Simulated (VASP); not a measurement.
# K8Mg7SiF24 (a cell with a defect) in VASP: relaxation of the atoms with PBEsol

Aim: the relaxation of the atoms of K8Mg7SiF24 (a cell with a defect) with PBEsol.

Program: VASP 6.6.1. These are calculated values, not measurements. Logs are shortened: lines on timing, memory, paths and dates and some standing lists are left out, and cuts for length are marked.

## 1. The cell of the first run

The cell holds a defect, 40 atoms: a = 7.983 Å, b = 7.983 Å, c = 7.983 Å, α = 90.00°, β = 90.00°, γ = 90.00°.

## 2. Relaxation of the atoms, PBEsol

Input file INCAR:

```
PREC     = Accurate       # precision mode
ENCUT    = 520            # plane-wave cutoff, eV
EDIFF    = 1E-7           # SCF threshold, eV
ISMEAR   = -1             # smearing method
SIGMA    = 0.05           # smearing width, eV
LREAL    = Auto         
LASPH    = T              # aspherical terms in the spheres
NELM     = 120            # most SCF steps
ALGO     = Normal         # electronic algorithm
ISIF     = 2              # what is computed and relaxed
LWAVE    = F              # write WAVECAR
LCHARG   = F              # write CHGCAR
GGA      = PS             # functional
IBRION   = 2              # ionic algorithm
NSW      = 100            # ionic steps
EDIFFG   = -0.03          # ionic threshold
ISYM     = -1           
GGA_COMPAT= F            
NELMIN   = 4
```

Input file KPOINTS:

```
explicit points
1
Reciprocal
  0.25000000   0.25000000   0.25000000 1
```

Input file POSCAR:

```
K8Mg7SiF24
1.0
    7.9825440000      0.0000000000      0.0000000000
    0.0000000000      7.9825440000      0.0000000000
    0.0000000000      0.0000000000      7.9825440000
K Si Mg F
8 1 7 24
Direct
    0.0004130000      0.0023740000      0.9967320000
    0.9997390000      0.0007830000      0.5021640000
    0.9963430000      0.4972820000      0.0011630000
    0.0020670000      0.5030240000      0.5044390000
    0.4994990000      0.9962000000      0.9980840000
    0.5035690000      0.0025630000      0.5031390000
    0.5000590000      0.4972800000      0.0027230000
    0.2569630000      0.2464290000      0.2526830000
    0.5002170000      0.4981330000      0.5016880000
    0.2481620000      0.2512100000      0.7500940000
    0.2485320000      0.7519680000      0.2493070000
    0.2477670000      0.7519290000      0.7518190000
    0.7499290000      0.2521530000      0.2456710000
    0.7518480000      0.2453880000      0.7475650000
    0.7498640000      0.7534570000      0.2506670000
    0.7503430000      0.7536130000      0.7509180000
    0.2466090000      0.2519950000      0.0010480000
    0.2494510000      0.2508300000      0.5018190000
    0.2496100000      0.7478570000      0.0000650000
    0.2507940000      0.7507840000      0.5024490000
    0.7475910000      0.2505120000      0.9989010000
    0.7488760000      0.2479370000      0.4988550000
    0.7516730000      0.7501050000      0.9972870000
    0.7483810000      0.7504080000      0.4955610000
    0.0007220000      0.2515760000      0.2526020000
    0.0020160000      0.2547480000      0.7537640000
    0.0044350000      0.7437540000      0.2463820000
    0.9991560000      0.7507030000      0.7523000000
    0.5042710000      0.2503180000      0.2531450000
    0.4973460000      0.2485610000      0.7513940000
    0.5019780000      0.7526200000      0.2486640000
    0.4967430000      0.7519960000      0.7544340000
    0.2536910000      0.0012060000      0.2473870000
    0.2499990000      0.9973550000      0.7501800000
    0.2504400000      0.5008170000      0.2506790000
    0.2460670000      0.4972810000      0.7510510000
    0.7495380000      0.9968300000      0.2531090000
    0.7511870000      0.0001830000      0.7504490000
    0.7545150000      0.4985140000      0.2468140000
    0.7503320000      0.4983750000      0.7519890000
```

Potentials or basis: VASP PAW PBE potentials, release 64 (K_sv, Si, Mg, F).

Started as:

```sh
> cat potpaw_PBE.64/K_sv/POTCAR potpaw_PBE.64/Si/POTCAR potpaw_PBE.64/Mg/POTCAR potpaw_PBE.64/F/POTCAR > POTCAR
> mpirun -np 1 vasp_std > vasp.out
```

OUTCAR:

```text
PREC = Accurate
   ENCUT = 520
   EDIFF = 1E-7
   ISMEAR = -1
   LREAL = Auto
   LASPH = T
   NELM = 120
   ISIF = 2
   GGA = PS
   IBRION = 2
   NSW = 100
   EDIFFG = -0.03
   ISYM = -1
   NELMIN = 4

 ion  position               nearest neighbor table
   1  0.000  0.002  0.997-  26 2.80  38 2.80  17 2.80  28 2.80  34 2.80  21 2.83  23 2.83  19 2.84
                            33 2.84  25 2.85  14 3.41  12 3.42  10 3.43  16 3.43  13 3.45  11 3.46
   2  1.000  0.001  0.502-  38 2.80  22 2.81  34 2.81  37 2.82  18 2.82  28 2.82  25 2.82  20 2.83
                            24 2.83  26 2.85  14 3.40  16 3.43  12 3.44  10 3.44  15 3.45  11 3.46
   3  0.996  0.497  0.001-  39 2.75  26 2.77  27 2.78  40 2.80  21 2.80  17 2.80  25 2.81  23 2.81
                            36 2.82  28 2.84  35 2.84  19 2.84  13 3.39  10 3.45  14 3.46  15 3.47
   4  0.002  0.503  0.504-  36 2.77  28 2.80  20 2.80  26 2.81  27 2.82  40 2.82  18 2.82  24 2.83
                            35 2.83  25 2.84  39 2.85  12 3.42  10 3.43  16 3.45  11 3.46  14 3.46
   5  0.499  0.996  0.998-  32 2.75  31 2.79  33 2.80  34 2.81  19 2.81  23 2.81  30 2.82  38 2.82
                            21 2.84  37 2.85  16 3.41  12 3.42  15 3.44  11 3.44   8 3.45  14 3.47
   6  0.504  0.003  0.503-  22 2.77  30 2.79  38 2.79  37 2.80  24 2.81  29 2.81  34 2.83  32 2.83
                            18 2.84  31 2.85  20 2.85  33 2.85  14 3.39   8 3.41  16 3.43  15 3.45
   7  0.500  0.497  0.003-  21 2.79  29 2.81  35 2.81  39 2.81  17 2.82  30 2.82  40 2.83  19 2.83
                            31 2.83  32 2.84  23 2.85  36 2.85  13 3.40   8 3.43  10 3.46  11 3.47
   8  0.257  0.246  0.253-  33 1.96  29 1.97  18 1.99  17 2.01  35 2.03  25 2.05   6 3.41   7 3.43
                             9 3.43   5 3.45   2 3.47   1 3.49   3 3.52   4 3.52
   9  0.500  0.498  0.502-   8 3.43
  10  0.248  0.251  0.750-  36 1.96  26 1.97  18 1.98  30 1.99  17 2.00  34 2.03   1 3.43   4 3.43
                             2 3.44   3 3.45   7 3.46   6 3.46   5 3.48
  11  0.249  0.752  0.249-  27 1.95  19 1.99  33 1.99  35 2.00  20 2.02  31 2.02   5 3.44   2 3.46
                             4 3.46   1 3.46   7 3.47   3 3.48   6 3.50
  12  0.248  0.752  0.752-  34 1.96  19 1.98  28 1.98  32 1.99  20 1.99  36 2.03   4 3.42   5 3.42
                             1 3.42   2 3.44   6 3.48   3 3.48   7 3.49
  13  0.750  0.252  0.246-  29 1.96  39 1.97  21 1.97  25 2.00  22 2.02  37 2.04   3 3.39   7 3.40
                             1 3.45   6 3.47   5 3.48   2 3.49   4 3.51
  14  0.752  0.245  0.748-  38 1.96  22 1.99  26 2.00  21 2.01  40 2.02  30 2.03   6 3.39   2 3.40
                             1 3.41   3 3.46   4 3.46   5 3.47   7 3.50
  15  0.750  0.753  0.251-  37 1.94  24 1.96  31 1.98  23 2.02  27 2.03  39 2.04   5 3.44   6 3.45
                             2 3.45   3 3.47   1 3.47   7 3.47   4 3.49
  16  0.750  0.754  0.751-  23 1.97  38 1.97  28 1.99  32 2.02  40 2.04  24 2.04   5 3.41   6 3.43
                             1 3.43   2 3.43   4 3.45   3 3.47   7 3.50
  17  0.247  0.252  0.001-  10 2.00   8 2.01   3 2.80   1 2.80   7 2.82
  18  0.249  0.251  0.502-  10 1.98   8 1.99   4 2.82   2 2.82   6 2.84
  19  0.250  0.748  0.000-  12 1.98  11 1.99   5 2.81   7 2.83   1 2.84   3 2.84
[... 7 lines left out ...]
  27  0.004  0.744  0.246-  11 1.95  15 2.03   3 2.78   4 2.82
  28  0.999  0.751  0.752-  12 1.98  16 1.99   4 2.80   1 2.80   2 2.82   3 2.84
  29  0.504  0.250  0.253-  13 1.96   8 1.97   7 2.81   6 2.81
  30  0.497  0.249  0.751-  10 1.99  14 2.03   6 2.79   5 2.82   7 2.82
  31  0.502  0.753  0.249-  15 1.98  11 2.02   5 2.79   7 2.83   6 2.85
  32  0.497  0.752  0.754-  12 1.99  16 2.02   5 2.75   6 2.83   7 2.84
  33  0.254  0.001  0.247-   8 1.96  11 1.99   5 2.80   1 2.84   6 2.85
  34  0.250  0.997  0.750-  12 1.96  10 2.03   1 2.80   5 2.81   2 2.81   6 2.83
  35  0.250  0.501  0.251-  11 2.00   8 2.03   7 2.81   4 2.83   3 2.84
  36  0.246  0.497  0.751-  10 1.96  12 2.03   4 2.77   3 2.82   7 2.85
  37  0.750  0.997  0.253-  15 1.94  13 2.04   6 2.80   2 2.82   5 2.85
  38  0.751  0.000  0.750-  14 1.96  16 1.97   6 2.79   1 2.80   2 2.80   5 2.82
  39  0.755  0.499  0.247-  13 1.97  15 2.04   3 2.75   7 2.81   4 2.85
  40  0.750  0.498  0.752-  14 2.02  16 2.04   3 2.80   4 2.82   7 2.83

IMPORTANT INFORMATION: All symmetrisations will be switched off!
NOSYMM: (Re-)initialisation of all symmetry stuff for point group C_1.

----------------------------------------------------------------------------------------

                                     Primitive cell

  volume of cell :     508.6558

  direct lattice vectors                    reciprocal lattice vectors
     7.982544000  0.000000000  0.000000000     0.125273346  0.000000000  0.000000000
     0.000000000  7.982544000  0.000000000     0.000000000  0.125273346  0.000000000
     0.000000000  0.000000000  7.982544000     0.000000000  0.000000000  0.125273346

  length of vectors
     7.982544000  7.982544000  7.982544000     0.125273346  0.125273346  0.125273346

  position of ions in fractional coordinates (direct lattice)
     0.000413000  0.002374000  0.996732000
     0.999739000  0.000783000  0.502164000
     0.996343000  0.497282000  0.001163000
     0.002067000  0.503024000  0.504439000
     0.499499000  0.996200000  0.998084000
     0.503569000  0.002563000  0.503139000
[... 32 lines left out ...]
     0.754515000  0.498514000  0.246814000
[... 75 lines left out ...]
   LREAL  =      T    real-space projection
   EDIFFG = -.3E-01   stopping-criterion for IOM
   NSW    =    100    number of steps for IOM
   IBRION =      2    ionic relax: 0-MD 1-quasi-New 2-CG
   NFREE  =      1    steps in history (QN), initial steepest desc. (CG)
   ISIF   =      2    stress and relaxation
   ISYM   =     -1    0-nonsym 1-usesym 2-fastsym
   POTIM  = 0.5000    time-step for ionic-motion
   TEBEG  =    0.0;   TEEND  =   0.0 temperature during run
   PSTRESS=    0.0 pullay stress
   NELECT =     258.0000    total number of electrons
   NUPDOWN=      -1.0000    fix difference up-down
   EMIN   =  10.00;   EMAX   =-10.00  energy-range for DOS
   EFERMI =   0.00;   METHOD = LEGACY
   ISMEAR =    -1;   SIGMA  =   0.05  broadening in eV -4-tet -1-fermi 0-gaus
   EFERMI_NEDOS =   21; number of points for ismear=-14 and -15
   IALGO  =     38    algorithm
   IMIX   =      4    mixing-type and parameters
     AMIX     =   0.40;   BMIX     =  1.00
     AMIX_MAG =   1.60;   BMIX_MAG =  1.00
  volume/ion in A,a.u.               =      12.72        85.81
  Fermi-wavevector in a.u.,A,eV,Ry     =   1.305590  2.467207 23.192011  1.704565
  Thomas-Fermi vector in A             =   2.436449
   LORBIT       =      0    0 simple, 1 ext, 2 COOP (PROOUT), +10 PAW based schemes
   GGA     = PS    functional components
   LHFCALC =     F    Hartree Fock is set to
   AEXX    =    0.0000 exact exchange contribution
   IVDW    =     0    specifies the selected vdW correction
   LEPSILON=     F    determine dielectric tensor
   LRPA    =     F    only Hartree local field effects (RPA)
 conjugate gradient relaxation of ions
 non-spin polarized calculation
  energy-cutoff  :      520.00
  volume of cell :      508.66
 maximum number of plane-waves:     13679
 NGX is ok and might be reduce to    60

--------------------------------------- Ionic step        1  -------------------------------------------

 number of electron     257.9999936 magnetization

 Free energy of the ion-electron system (eV)
  ---------------------------------------------------
  ext. energy  EPLUGINS =         0.00000000
  ---------------------------------------------------
  free energy    TOTEN  =      -191.25200598 eV

  energy without entropy =     -191.25200595  energy(sigma->0) =     -191.25200596

------------------------ aborting loop because EDIFF is reached ----------------------------------------

  FORCE on cell =-STRESS in cart. coord.  units (eV):
  Direction    XX          YY          ZZ          XY          YZ          ZX
  --------------------------------------------------------------------------------------
  -------------------------------------------------------------------------------------
  Total       15.3897139     16.6717655     15.7678223     -0.3956131     -0.0450123     -0.1719257
  in kB       48.4749271     52.5131672     49.6659030     -1.2461125     -0.1417810     -0.5415362
  external PRESSURE =      50.2179991 kB  Pullay stress =       0.0000000 kB
[... 203 lines left out ...]
  FREE ENERGIE OF THE ION-ELECTRON SYSTEM (eV)
  ---------------------------------------------------
  free  energy   TOTEN  =      -195.1145341179 eV

  energy  without entropy=     -195.1145341178  energy(sigma->0) =     -195.11453412

 E-fermi :  -0.0696     XC(G=0):  -9.9709

 val. band max:       -1.3782315003   @ k =   0.2500   0.2500   0.2500
 cond. band min:       3.6037319224   @ k =   0.2500   0.2500   0.2500
 fundamental gap:      4.9819634227
 Fermi energy:        -0.0695557747

 k-point     1 :       0.2500    0.2500    0.2500
  band No.  band energies     occupation
      1     -27.2994      2.00000
      2     -27.2522      2.00000
      3     -27.2354      2.00000
      4     -27.1369      2.00000
      5     -26.9806      2.00000
      6     -26.9748      2.00000
[... 133 lines left out ...]
    140       8.9603      0.00000
    141       8.9937      0.00000
 [bands above 141 left out]

[... ionic steps 4 to 76 ...]

--------------------------------------- Ionic step       77  -------------------------------------------

 number of electron     258.0000063 magnetization

------------------------ aborting loop because EDIFF is reached ----------------------------------------
[... 143 lines left out ...]
--------------------------------------- Ionic step       79  -------------------------------------------

 number of electron     258.0000063 magnetization

 Free energy of the ion-electron system (eV)
  ---------------------------------------------------
  ext. energy  EPLUGINS =         0.00000000
  ---------------------------------------------------
  free energy    TOTEN  =      -198.50680093 eV

  energy without entropy =     -198.50680093  energy(sigma->0) =     -198.50680093

 E-fermi :   2.0131     XC(G=0):  -9.9281

 val. band max:        0.7407441013   @ k =   0.2500   0.2500   0.2500
 cond. band min:       6.0728454971   @ k =   0.2500   0.2500   0.2500
 fundamental gap:      5.3321013959
 Fermi energy:         2.0131049602

 k-point     1 :       0.2500    0.2500    0.2500
  band No.  band energies     occupation
      1     -27.2589      2.00000
      2     -26.9389      2.00000
      3     -26.8696      2.00000
      4     -26.8294      2.00000
      5     -26.7835      2.00000
      6     -26.7808      2.00000
[... 133 lines left out ...]
    140       8.8463      0.00000
    141       8.9384      0.00000
 [bands above 141 left out]

------------------------ aborting loop because EDIFF is reached ----------------------------------------

  FORCE on cell =-STRESS in cart. coord.  units (eV):
  Direction    XX          YY          ZZ          XY          YZ          ZX
  --------------------------------------------------------------------------------------
  -------------------------------------------------------------------------------------
  Total       12.8573419     12.7527532     11.7350804      0.7535499      0.0648537     -0.0904419
  in kB       40.4983948     40.1689586     36.9634659      2.3735513      0.2042780     -0.2848762
  external PRESSURE =      39.2102731 kB  Pullay stress =       0.0000000 kB
[... 55 lines left out ...]
  FREE ENERGIE OF THE ION-ELECTRON SYSTEM (eV)
  ---------------------------------------------------
  free  energy   TOTEN  =      -198.5068009260 eV

  energy  without entropy=     -198.5068009260  energy(sigma->0) =     -198.50680093

 reached required accuracy - stopping structural energy minimisation
```

Run time: 2 h. Hardware: 1 thread of Intel Xeon Platinum 8559C (Emerald Rapids), shared host; peak memory 0.63 GiB.

Results:

```
Free energy                  : -198.5068 eV
Energy gained by relaxing    : 181.4 meV/atom
Ionic steps                  : 79
Pressure after relaxing      : 3.9 GPa
Largest force after relaxing : 0.028 eV/Å
Band gap on the k mesh       : 5.33 eV
```

Forces on the atoms (eV/Å):
```
K    0.000 -0.008 -0.010
K   -0.005  0.002 -0.007
K    0.013 -0.011 -0.001
K    0.009  0.014 -0.005
K   -0.015 -0.008  0.007
K   -0.002 -0.006  0.011
K   -0.006 -0.005 -0.008
K   -0.002  0.006  0.005
Si   0.018  0.018  0.010
Mg   0.003 -0.007 -0.022
Mg  -0.005 -0.028  0.005
Mg  -0.008 -0.002  0.006
Mg  -0.009 -0.001 -0.009
Mg   0.002  0.000  0.001
Mg   0.003 -0.002 -0.002
Mg  -0.002  0.001 -0.005
F    0.008  0.002  0.006
F    0.015 -0.001  0.005
F    0.000  0.005 -0.003
F   -0.012 -0.003  0.015
F   -0.002  0.003 -0.010
F   -0.007  0.001  0.007
F   -0.001 -0.007  0.004
F   -0.005  0.007  0.003
F    0.005  0.013  0.007
F   -0.001  0.006  0.000
F   -0.008 -0.008  0.010
F    0.009 -0.002 -0.005
F   -0.005 -0.001 -0.016
F    0.005 -0.006  0.000
F    0.005  0.000  0.002
F   -0.006 -0.009  0.006
F    0.014  0.014 -0.001
F    0.000 -0.001  0.001
F    0.007  0.011 -0.008
F   -0.012  0.016  0.010
F   -0.009 -0.003  0.000
F   -0.003  0.003 -0.001
F    0.001 -0.004  0.001
F    0.006  0.000 -0.008
```

Step by step:
| step | energy change (eV) | largest force (eV/Å) | pressure (GPa) |
| --- | --- | --- | --- |
| 1 | 0.0000 | 6.6889 | 5.02 |
| 3 | -3.8625 | 1.1587 | 4.13 |
| 5 | -4.1172 | 1.6589 | 4.24 |
| 7 | -4.3659 | 1.0520 | 4.13 |
| 9 | -4.7382 | 0.8200 | 4.11 |
| 11 | -5.2556 | 1.2291 | 4.42 |
| 13 | -5.6367 | 0.9428 | 4.78 |
| 15 | -6.1983 | 0.7075 | 4.94 |
| 17 | -6.6708 | 0.8128 | 4.58 |
| 19 | -6.7665 | 0.3209 | 4.82 |
| 21 | -6.7911 | 0.2278 | 4.81 |
| 23 | -6.8153 | 0.1765 | 4.77 |
| 25 | -6.8261 | 0.1489 | 4.80 |
| 27 | -6.8319 | 0.1101 | 4.81 |
| 29 | -6.8350 | 0.0953 | 4.75 |
| 31 | -6.8374 | 0.0608 | 4.75 |
| 33 | -6.8401 | 0.0626 | 4.76 |
| 35 | -6.8419 | 0.0687 | 4.74 |
| 37 | -6.8439 | 0.0704 | 4.74 |
| 39 | -6.8439 | 0.3990 | 4.84 |
| 41 | -6.8486 | 0.1532 | 4.78 |
| 43 | -6.8566 | 0.2334 | 4.71 |
| 45 | -6.8670 | 0.1569 | 4.68 |
| 47 | -6.8763 | 0.3349 | 4.62 |
| 49 | -6.8939 | 0.3230 | 4.53 |
| 51 | -6.8966 | 0.3158 | 4.49 |
| 53 | -6.9293 | 0.3871 | 4.46 |
| 55 | -6.9339 | 0.5387 | 4.45 |
| 57 | -6.9839 | 0.4320 | 4.34 |
| 59 | -7.0361 | 0.2486 | 4.07 |
| 61 | -7.0776 | 0.2198 | 3.96 |
| 63 | -7.1250 | 0.3251 | 3.96 |
| 65 | -7.1843 | 0.1936 | 3.90 |
| 67 | -7.2163 | 0.1415 | 3.91 |
| 69 | -7.2364 | 0.0988 | 3.91 |
| 71 | -7.2439 | 0.0982 | 3.88 |
| 73 | -7.2490 | 0.0535 | 3.89 |
| 75 | -7.2522 | 0.0530 | 3.89 |
| 77 | -7.2538 | 0.0661 | 3.91 |
| 79 | -7.2548 | 0.0284 | 3.92 |

Final structure:
```xyz
40
Lattice="7.9825 0.0000 0.0000 0.0000 7.9825 0.0000 0.0000 0.0000 7.9825" Properties=species:S:1:pos:R:3 pbc="T T T"
K     7.9546    7.9186    0.0049
K     7.8889    7.8915    4.0833
K     7.8484    4.0879    7.9055
K     7.7739    3.9910    4.0406
K     4.0958    7.8718    7.8960
K     4.0546    7.8035    4.0108
K     4.0561    4.0450    7.8336
K     1.8765    1.8950    1.8069
Si    3.6194    3.6237    3.7239
Mg    2.0241    2.0362    5.9569
Mg    2.0337    5.9263    2.0080
Mg    2.0027    5.9828    5.9409
Mg    5.9436    2.0196    2.0659
Mg    5.9587    1.9804    6.0123
Mg    5.9822    5.9475    2.0062
Mg    5.9662    5.9537    5.9618
F     1.8359    2.6393    7.6816
F     2.6897    2.0971    4.0941
F     1.9734    5.6486    7.9528
F     1.9553    6.3343    3.9846
F     6.0748    1.9540    0.0646
F     5.6869    1.9383    4.0672
F     6.0046    6.0139    7.9767
F     6.0561    6.0319    3.9879
F     7.7250    1.7916    2.4688
F     0.0068    1.9738    5.7702
F     0.0344    6.0235    1.9732
F     7.9809    5.9735    6.0006
F     4.1004    2.6963    2.1961
F     4.0058    1.9184    6.2768
F     4.0282    5.7258    1.9621
F     3.9889    6.0615    6.0319
F     2.2924    7.6987    1.6156
F     1.9576    0.0441    6.1258
F     2.1592    4.0997    2.7618
F     2.0218    4.0413    5.5148
F     5.7402    7.9772    1.9870
F     6.0292    7.9599    6.0151
F     6.2427    4.0004    1.9351
F     6.0320    3.9731    6.0671
```

Levels at points of the mesh, in eV from the valence-band top:
| k point | band 126 | band 127 | band 128 | band 129 | band 130 | band 131 | band 132 | band 133 |
| --- | --- | --- | --- | --- | --- | --- | --- | --- |
| (0.25, 0.25, 0.25) | -2.28 | -2.24 | -2.23 | 0.00 | 5.33 | 5.50 | 5.63 | 7.06 |

Caveat: the PAW data sets were made with another functional, which shifts forces and pressure a little.
